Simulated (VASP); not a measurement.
Wanted: the native input for a VASP 6.6.1 run.

```yaml
Task: single point
Functional: PBE
Dispersion: D4
Potentials_or_basis: VASP PAW PBE potentials, release 64 (Cd, N, Si)
Cutoff: 600 eV
k_mesh: 6 × 6 × 4
Occupations: gaussian, width 0.01 eV
Spin: no spin polarisation
Dipole_correction: no
Further_INCAR_settings: ALGO = Normal; EDIFF = 1e-06; NBANDS = 21
```

The structure of CdSiN2 lies in POSCAR:

```
CdSiN2
1.0
    3.0339884445      0.0000000000      0.0000000000
    0.0000000000      3.0339884445      0.0000000000
    0.0000000000      0.0000000000      5.1102333328
Cd N Si
1 2 1
Direct
    0.0000000000      0.0000000000      0.0000000000
    0.0000000000      0.5000000000      0.3197391373
    0.5000000000      0.0000000000      0.6802608627
    0.5000000000      0.5000000000      0.5000000000
```

One way to write it, as run:

INCAR

```
SYSTEM = CdSiN2
PREC = Accurate
ENCUT = 600
EDIFF = 1E-6
ISMEAR = 0
SIGMA = 0.01
LREAL = .False.
LASPH = .True.
NELM = 120
ALGO = Normal
ISIF = 2
LWAVE = .False.
LCHARG = .False.
GGA = PE
IVDW = 13
NBANDS = 21
GGA_COMPAT = .False.
```

KPOINTS

```
regular mesh
0
Gamma
  6 6 4
  0 0 0
```

Potentials or basis: VASP PAW PBE potentials, release 64 (Cd, N, Si).

The run is started by

```console
$ cat potpaw_PBE.64/Cd/POTCAR potpaw_PBE.64/N/POTCAR potpaw_PBE.64/Si/POTCAR > POTCAR
$ mpirun -np 1 vasp_std > vasp.out
```

Results of the run:

```
Pressure                   : 0.8 GPa
Band gap on the k mesh     : 1.18 eV (least direct gap 1.22 eV)
Dispersion energy per atom : -0.337 eV
```

Wall time 18 s on 1 thread of Intel Xeon 8481C (shared host), peak memory 0.18 GiB.
